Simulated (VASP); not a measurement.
# CsI (Fm-3m) in VASP: further runs, part 2 of 2

VASP 6.6.1. Earlier steps stand in the parts before.

### 5 Single point, PBEsol

This run uses another cell than the first one, of 37.14 Å³/atom, 1.171 times its volume.

Input file INCAR:

```
SYSTEM = CsI
ALGO = Normal ; EDIFF = 1E-6
ENCUT = 500 ; GGA = PS
GGA_COMPAT = .False. ; ISIF = 2
ISMEAR = 0 ; LASPH = .True.
LCHARG = .False. ; LREAL = .False.
LWAVE = .False. ; NBANDS = 15
NELM = 120 ; PREC = Accurate
SIGMA = 0.02
```

Input file KPOINTS:

```
k-points
0
Gamma
  6 6 6
  0 0 0
```

Input file POSCAR:

```
CsI
1.0
    0.0000000000      3.3364304986      3.3364304986
    3.3364304986      0.0000000000      3.3364304986
    3.3364304986      3.3364304986      0.0000000000
Cs I
1 1
Direct
    0.0000000000      0.0000000000      0.0000000000
    0.5000000000      0.5000000000      0.5000000000
```

Potentials or basis: VASP PAW PBE potentials, release 64 (Cs_sv, I).

Launch:

```console
cat potpaw_PBE.64/Cs_sv/POTCAR potpaw_PBE.64/I/POTCAR > POTCAR
mpirun -np 1 vasp_std > vasp.out
```

OUTCAR:

```text
SYSTEM = CsI
   EDIFF = 1E-6
   ENCUT = 500
   GGA = PS
   ISIF = 2
   ISMEAR = 0
   LASPH = .True.
   LREAL = .False.
   NELM = 120
   PREC = Accurate

 ion  position               nearest neighbor table
   1  0.000  0.000  0.000-   2 3.34   2 3.34   2 3.34   2 3.34   2 3.34   2 3.34
   2  0.500  0.500  0.500-   1 3.34   1 3.34   1 3.34   1 3.34   1 3.34   1 3.34

  LATTYP: Found a face centered cubic cell.
 ALAT       =     6.6728609972

  Lattice vectors:

 A1 = (   0.0000000000,   3.3364304986,   3.3364304986)
 A2 = (   3.3364304986,   0.0000000000,   3.3364304986)
 A3 = (   3.3364304986,   3.3364304986,   0.0000000000)

Analysis of symmetry for initial positions (statically):
=====================================================================
 Subroutine PRICEL returns:
 Original cell was already a primitive cell.

 Routine SETGRP: Setting up the symmetry group for a
 face centered cubic supercell.

 Subroutine GETGRP returns: Found 48 space group operations
 (whereof 48 operations were pure point group operations)
 out of a pool of 48 trial point group operations.

The static configuration has the point symmetry O_h .

Analysis of symmetry for dynamics (positions and initial velocities):
=====================================================================
 Subroutine PRICEL returns:
 Original cell was already a primitive cell.

 Routine SETGRP: Setting up the symmetry group for a
 face centered cubic supercell.

 Subroutine GETGRP returns: Found 48 space group operations
 (whereof 48 operations were pure point group operations)
 out of a pool of 48 trial point group operations.

The dynamic configuration has the point symmetry O_h .

 Subroutine INISYM returns: Found 48 space group operations
 (whereof 48 operations are pure point group operations),
 and found     1 'primitive' translations

[... 113 lines left out ...]
   IVDW    =     0    specifies the selected vdW correction
   LEPSILON=     F    determine dielectric tensor
   LRPA    =     F    only Hartree local field effects (RPA)
 non-spin polarized calculation
 Gauss-broadening in eV      SIGMA  =   0.02
  energy-cutoff  :      500.00
  volume of cell :       74.28
 maximum number of plane-waves:      1917
 NGX is ok and might be reduce to    36
   NGX = 17   NGY = 17   NGZ = 17

 number of electron      15.9999997 magnetization

 Free energy of the ion-electron system (eV)
  ---------------------------------------------------
  ext. energy  EPLUGINS =         0.00000000
  ---------------------------------------------------
  free energy    TOTEN  =        -4.83411425 eV

  energy without entropy =       -4.83411425  energy(sigma->0) =       -4.83411425

 E-fermi :   2.3750     XC(G=0):  -8.9236

 val. band max:        2.2094233184   @ k =   0.5000   0.5000   0.0000
 cond. band min:       5.2926808471   @ k =   0.5000   0.5000   0.0000
 fundamental gap:      3.0832575287
 Fermi energy:         2.3750325941

 k-point     1 :       0.0000    0.0000    0.0000
  band No.  band energies     occupation
      1     -17.4190      2.00000
      2      -8.7610      2.00000
      3      -4.2629      2.00000
      4      -4.2629      2.00000
      5      -4.2629      2.00000
      6       2.0767      2.00000
      7       2.0767      2.00000
      8       2.0767      2.00000
      9       6.9852      0.00000
     10       7.1381      0.00000
     11       7.1381      0.00000
     12       7.1381      0.00000
     13       8.1290      0.00000
     14       8.1290      0.00000
[... 257 lines left out ...]
      2      -8.8957      2.00000
      3      -5.0691      2.00000
      4      -4.7930      2.00000
      5      -4.2038      2.00000
      6       1.2225      2.00000
      7       2.1111      2.00000
      8       2.1398      2.00000
      9       6.3317      0.00000
     10       8.8116      0.00000
     11       9.7057      0.00000
     12      10.4889      0.00000
     13      11.6341      0.00000
     14      11.7766      0.00000
     15      13.0418      0.00000

------------------------ aborting loop because EDIFF is reached ----------------------------------------

  FORCE on cell =-STRESS in cart. coord.  units (eV):
  Direction    XX          YY          ZZ          XY          YZ          ZX
  --------------------------------------------------------------------------------------
  -------------------------------------------------------------------------------------
  Total        5.6267125      5.6267125      5.6267125      0.0000000      0.0000000     -0.0000000
  in kB      121.3637710    121.3637710    121.3637710      0.0000000      0.0000000     -0.0000000
  external PRESSURE =     121.3637710 kB  Pullay stress =       0.0000000 kB

 VOLUME and BASIS-vectors are now :
 -----------------------------------------------------------------------------
  energy-cutoff  :      500.00
  volume of cell :       74.28
      direct lattice vectors                 reciprocal lattice vectors
     0.000000000  3.336430499  3.336430499    -0.149860757  0.149860757  0.149860757
     3.336430499  0.000000000  3.336430499     0.149860757 -0.149860757  0.149860757
     3.336430499  3.336430499  0.000000000     0.149860757  0.149860757 -0.149860757

 POSITION                                       TOTAL-FORCE (eV/Angst)
 -----------------------------------------------------------------------------------
      0.00000      0.00000      0.00000         0.000000      0.000000     -0.000000
      3.33643      3.33643      3.33643        -0.000000     -0.000000      0.000000
 -----------------------------------------------------------------------------------
    total drift:                                0.000000      0.000000      0.000000

  FREE ENERGIE OF THE ION-ELECTRON SYSTEM (eV)
  ---------------------------------------------------
  free  energy   TOTEN  =        -4.8341142546 eV

  energy  without entropy=       -4.8341142546  energy(sigma->0) =       -4.83411425
```

OSZICAR:

```text
N       E                     dE             d eps       ncg     rms          rms(c)
DAV:   1     0.826027829249E+02    0.82603E+02   -0.61922E+03   480   0.867E+02
DAV:   2     0.119902630827E+01   -0.81404E+02   -0.72830E+02   666   0.146E+02
DAV:   3    -0.487238590470E+01   -0.60714E+01   -0.60470E+01   606   0.439E+01
DAV:   4    -0.494039691059E+01   -0.68011E-01   -0.68005E-01   606   0.570E+00
DAV:   5    -0.494082298401E+01   -0.42607E-03   -0.42607E-03   634   0.397E-01    0.261E+00
DAV:   6    -0.484155427295E+01    0.99269E-01   -0.10375E-01   550   0.167E+00    0.164E+00
DAV:   7    -0.483056016628E+01    0.10994E-01   -0.89538E-02   592   0.146E+00    0.717E-01
DAV:   8    -0.483434538465E+01   -0.37852E-02   -0.10027E-02   515   0.618E-01    0.206E-01
DAV:   9    -0.483402499543E+01    0.32039E-03   -0.39334E-04   585   0.147E-01    0.848E-02
DAV:  10    -0.483411941029E+01   -0.94415E-04   -0.43587E-04   585   0.982E-02    0.447E-02
DAV:  11    -0.483411404604E+01    0.53643E-05   -0.48950E-05   557   0.441E-02    0.196E-02
DAV:  12    -0.483411425457E+01   -0.20854E-06   -0.55753E-06   599   0.126E-02
   1 F= -.48341143E+01 E0= -.48341143E+01  d E =-.261369E-33
```

stdout:

```text
POSCAR found type information on POSCAR CsI
 POSCAR found :  2 types and       2 ions
 scaLAPACK will be used
 -----------------------------------------------------------------------------
|                                                                             |
|                                                                             |
|     You enforced a specific xc type in the INCAR file but a different       |
|     I HOPE YOU KNOW WHAT YOU ARE DOING!                                     |
|                                                                             |
 -----------------------------------------------------------------------------

 LDA part: xc-table for (Slater+PW92), standard interpolation
 POSCAR, INCAR and KPOINTS ok, starting setup
 FFT: planning ... GRIDC
 FFT: planning ... GRID_SOFT
 FFT: planning ... GRID
 WAVECAR not read
 entering main loop
```

Wall time 11 s (1 thread of Intel Xeon 6975P-C (Granite Rapids), shared host); peak memory 0.2 GiB.

Results:

- Free energy: -4.8341 eV
- Pressure: 12.1 GPa
- Band gap on the k mesh: 3.08 eV, direct

Levels at points of the mesh, in eV from the valence-band top:
| k point | band 5 | band 6 | band 7 | band 8 | band 9 | band 10 | band 11 | band 12 |
| --- | --- | --- | --- | --- | --- | --- | --- | --- |
| (0.00, 0.00, 0.00) | -6.47 | -0.13 | -0.13 | -0.13 | 4.78 | 4.93 | 4.93 | 4.93 |
| (0.50, 0.00, 0.00) | -6.00 | -1.95 | -1.24 | -1.24 | 6.24 | 6.97 | 7.90 | 7.90 |
| (0.50, 0.50, 0.00) | -6.85 | -0.01 | -0.01 | 0.00 | 3.08 | 7.21 | 7.27 | 8.81 |

Caveat: the PAW data sets were made with another functional, which shifts forces and pressure a little; spin-orbit coupling is left out, which moves the levels of the heavy elements. A k mesh can miss the band edges.
